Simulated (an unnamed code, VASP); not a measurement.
Given: the input of a run of VASP 6.6.1 on RuS2.

File INCAR:

```
SYSTEM = RuS2
PREC = Accurate
ENCUT = 520
EDIFF = 1E-6
ISMEAR = -1
SIGMA = 0.05
LREAL = .False.
LASPH = .True.
NELM = 60
ALGO = Normal
ISIF = 2
LWAVE = .False.
LCHARG = .False.
GGA = PE
NBANDS = 64
```

Contents of KPOINTS:

```
Automatic mesh
0
Gamma
  5 5 5
  0 0 0
```

File POSCAR:

```
RuS2
1.0
    5.5347717857      0.0000000000      0.0000000000
    0.0000000000      5.5347717857      0.0000000000
    0.0000000000      0.0000000000      5.5347717857
Ru S
4 8
Direct
    0.0000000000      0.5000000000      0.5000000000
    0.5000000000      0.5000000000      0.0000000000
    0.5000000000      0.0000000000      0.5000000000
    0.0000000000      0.0000000000      0.0000000000
    0.3883100000      0.1116900000      0.8883100000
    0.1116900000      0.8883100000      0.3883100000
    0.8883100000      0.3883100000      0.1116900000
    0.6116900000      0.6116900000      0.6116900000
    0.6116900000      0.8883100000      0.1116900000
    0.8883100000      0.1116900000      0.6116900000
    0.1116900000      0.6116900000      0.8883100000
    0.3883100000      0.3883100000      0.3883100000
```

Potentials or basis: VASP PAW PBE potentials, release 64 (Ru_pv, S).

Run with:

```sh
$ cat potpaw_PBE.64/Ru_pv/POTCAR potpaw_PBE.64/S/POTCAR > POTCAR
$ mpirun -np 1 vasp_std > vasp.out
```

Q: Translate it to the unnamed code. Potentials there: all-electron LAPW, scalar-relativistic.

A: As run (the cutoff follows the program's own potentials):

The input input.yaml:

```yaml
crystal:
  lattice:
    - [5.5347717857, 0.0, 0.0]
    - [0.0, 5.5347717857, 0.0]
    - [0.0, 0.0, 5.5347717857]
  atoms:
    - { symbol: Ru, position: [0.0, 0.5, 0.5] }
    - { symbol: Ru, position: [0.5, 0.5, 0.0] }
    - { symbol: Ru, position: [0.5, 0.0, 0.5] }
    - { symbol: Ru, position: [0.0, 0.0, 0.0] }
    - { symbol: S, position: [0.38831, 0.11169, 0.88831] }
    - { symbol: S, position: [0.11169, 0.88831, 0.38831] }
    - { symbol: S, position: [0.88831, 0.38831, 0.11169] }
    - { symbol: S, position: [0.61169, 0.61169, 0.61169] }
    - { symbol: S, position: [0.61169, 0.88831, 0.11169] }
    - { symbol: S, position: [0.88831, 0.11169, 0.61169] }
    - { symbol: S, position: [0.11169, 0.61169, 0.88831] }
    - { symbol: S, position: [0.38831, 0.38831, 0.38831] }
kpoints:
  mp_grid: { grid: [5, 5, 5] }
scf:
  occupations: { method: fermi_dirac, width: 0.05 }
hamiltonian:
  xc: pbe
  pseudopotentials: { kind: all_electron, lapw: { basis_error: 0.001 } }
output:
  forces: true
  stress: true
  eigenvalues: true
```

Potentials or basis: all-electron LAPW, scalar-relativistic.

Launch:

```sh
$ dft run input.yaml --threads 8 --pin off --max-ram 24576MiB --backend cpu --events-out ev --progress --plain --runs-dir out
```

Both were run:

|  | VASP | unnamed code | unnamed code less VASP |
| --- | --- | --- | --- |
| gap on the k mesh at the Fermi level (eV) | 0.73 | 0.73 | +0.004 |
| least direct gap on the mesh (eV) | 0.97 | 0.97 | +0.004 |
| pressure (GPa) | 11.9 | 12.3 | +0.41 |
| rms of the force components (eV/Å) | 0.103 | 0.129 | +0.0259 |

Atom by atom the forces differ by 0.026 eV/Å (rms over components). The unnamed code ran all-electron here, and VASP with PAW potentials.

Time and hardware:

|  | VASP | unnamed code |
| --- | --- | --- |
| wall time | not given | 15 s |
| run on | 1 core | 8 threads |
| processor | AMD EPYC 9R45 (Zen 5) | Intel Xeon Platinum 8259CL (Skylake/Cascade Lake) |
| launch command | `mpirun -np 1 vasp_std > vasp.out` | `dft run input.yaml --threads 8 --pin off --max-ram 24576MiB --backend cpu --events-out ev --progress --plain --runs-dir out` |

Each run was timed once on a host shared with other jobs, which can slow it. A run may also have computed things that aren't shown. The unnamed code was a development build.
